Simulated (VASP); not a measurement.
Input of a VASP 6.6.1 run:

File POSCAR:

```
MnO2
1.0
    4.3960000000      0.0000000000      0.0000000000
    0.0000000000      4.3960000000      0.0000000000
    0.0000000000      0.0000000000      2.8710000000
Mn O
2 4
Direct
    0.0000000000      0.0000000000      0.0000000000
    0.5000000000      0.5000000000      0.5000000000
    0.3020000000      0.3020000000      0.0000000000
    0.1980000000      0.8020000000      0.5000000000
    0.6980000000      0.6980000000      0.0000000000
    0.8020000000      0.1980000000      0.5000000000
```

INCAR.step1

```
PREC     = Accurate       # precision mode
ENCUT    = 520            # plane-wave cutoff, eV
EDIFF    = 1E-5           # SCF threshold, eV
ISMEAR   = -1             # smearing method
SIGMA    = 0.1            # smearing width, eV
LREAL    = False          # projectors in reciprocal space
LASPH    = True           # aspherical terms in the spheres
NELM     = 200            # most SCF steps
ALGO     = Normal         # electronic algorithm
ISIF     = 2              # what is computed and relaxed
LWAVE    = True           # write WAVECAR
LCHARG   = False          # write CHGCAR
ISPIN    = 2              # spin polarisation
MAGMOM   = 4.5 4.5 0 0 0 0 # initial moments
LORBIT   = 11             # projections on sites
LMAXMIX  = 4              # l up to which the mixer works
GGA      = PE             # functional
NBANDS   = 38             # bands
GGA_COMPAT= False        
KPAR     = 4
```

The input INCAR.step2:

```
PREC     = Accurate       # precision mode
ENCUT    = 520            # plane-wave cutoff, eV
EDIFF    = 1E-6           # SCF threshold, eV
ISMEAR   = -1             # smearing method
SIGMA    = 0.1            # smearing width, eV
LREAL    = False          # projectors in reciprocal space
LASPH    = True           # aspherical terms in the spheres
NELM     = 200            # most SCF steps
ALGO     = Normal         # electronic algorithm
ISIF     = 2              # what is computed and relaxed
LWAVE    = False          # write WAVECAR
LCHARG   = False          # write CHGCAR
ISPIN    = 2              # spin polarisation
MAGMOM   = 4.5 4.5 0 0 0 0 # initial moments
LORBIT   = 11             # projections on sites
LMAXMIX  = 4              # l up to which the mixer works
GGA      = PE             # functional
LHFCALC  = True           # exact exchange
AEXX     = 0.25           # exact-exchange fraction
PRECFOCK = Normal       
ISTART   = 1            
NBANDS   = 38             # bands
GGA_COMPAT= False        
KPAR     = 4
```

The input KPOINTS:

```
Automatic mesh
0
Gamma
  3 3 4
```

Potentials or basis: VASP PAW PBE potentials, release 64 (Mn_pv, O).

Command:

```bash
$ cat potpaw_PBE.64/Mn_pv/POTCAR potpaw_PBE.64/O/POTCAR > POTCAR
$ cp INCAR.step1 INCAR
$ mpirun -np 4 vasp_std > vasp.out
$ cp INCAR.step2 INCAR
$ mpirun -np 4 vasp_std > vasp.out
```

**Question.** Predict the band gap on the k mesh.

**Answer.** 1.57 eV.

**Question.** Predict the largest force.

**Answer.** 0.642 eV/Å.

Forces on the atoms (eV/Å):
```
Mn   0.000  0.000  0.000
Mn   0.000  0.000  0.000
O    0.454  0.454  0.000
O   -0.454  0.454  0.000
O   -0.454 -0.454  0.000
O    0.454 -0.454  0.000
```

Caveat: the k points lie up to 0.55 Å⁻¹ apart; the PAW data sets were made with another functional, which shifts forces and pressure a little; the run started ferromagnetic, and an antiferromagnetic order may lie lower in energy.

Time and hardware: a run of the PBE0 single point behind this (6 atoms in its input) needed 37 min of wall time on 4 MPI ranks of Intel Xeon Platinum 8259CL (Skylake/Cascade Lake). The host was shared with other jobs, which can slow a run.
